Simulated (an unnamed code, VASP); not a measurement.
## Two plane-wave programs on SrO

The input INCAR:

```
ALGO = Normal
EDIFF = 1E-6
ENCUT = 600
GGA = PS
GGA_COMPAT = F
ISIF = 2
ISMEAR = 0
LASPH = T
LCHARG = F
LREAL = F
LWAVE = F
NBANDS = 24
NELM = 120
PREC = Accurate
SIGMA = 0.5
```

Contents of KPOINTS:

```
k-points
0
Gamma
  6 6 4
```

Contents of POSCAR:

```
SrO
1.0
    4.2700309501      0.0000000000      0.0000000000
   -2.1350154750      3.6979552777      0.0000000000
    0.0000000000      0.0000000000      5.1444468281
Sr O
2 2
Direct
    0.3333333333      0.6666666667     -0.0625000000
    0.6666666667      0.3333333333      0.4375000000
    0.3333333333      0.6666666667      0.4375000000
    0.6666666667      0.3333333333      0.9375000000
```

Input for the unnamed code:

```yaml
crystal:
  lattice:
    - [4.2700309501, 0.0, 0.0]
    - [-2.135015475, 3.6979552777, 0.0]
    - [0.0, 0.0, 5.1444468281]
  atoms:
    - { symbol: Sr, position: [0.3333333333, 0.6666666667, -0.0625] }
    - { symbol: Sr, position: [0.6666666667, 0.3333333333, 0.4375] }
    - { symbol: O, position: [0.3333333333, 0.6666666667, 0.4375] }
    - { symbol: O, position: [0.6666666667, 0.3333333333, 0.9375] }
kpoints:
  mp_grid: { grid: [6, 6, 4] }
hamiltonian:
  xc: pbesol
scf:
  occupations: { method: gaussian, width: 0.5 }
  n_extra_bands: 5
output:
  forces: true
  stress: true
  eigenvalues: true
```

Alike in both runs: task single point; functional PBEsol; k mesh 6 × 6 × 4; occupations gaussian, width 0.5 eV; no spin polarisation.

|  | VASP | unnamed code |
| --- | --- | --- |
| version | VASP 6.6.1 | unnamed code |
| potentials or method | VASP PAW PBE potentials, release 64 (Sr_sv, O) | plane waves |
| plane-wave cutoff (eV) | 600 | 420 |
| valence electrons in the cell | 32 | 32 |

```tsv
	VASP	unnamed code	unnamed code less VASP
pressure (GPa)	-1.2	-1.7	-0.43
```

VASP's potentials were made for PBE, not for PBEsol. The functional is the same, so the differences come from potentials, cutoffs and numerics.

Run times:

|  | unnamed code | VASP |
| --- | --- | --- |
| wall time | 0.76 s | not given |
| run on | 4 threads | 1 core |
| processor | Arm Neoverse V1 | Intel Xeon 8259CL |
| launch command | `dft run input.yaml --threads 4 --pin off --max-ram 3686MiB --backend cpu --events-out ev --progress --plain --runs-dir out` | `mpirun -np 1 vasp_std > vasp.out` |

Each run was timed once on a host shared with other jobs, which can slow it. A time includes anything else that the run computed. The unnamed code was a development build.
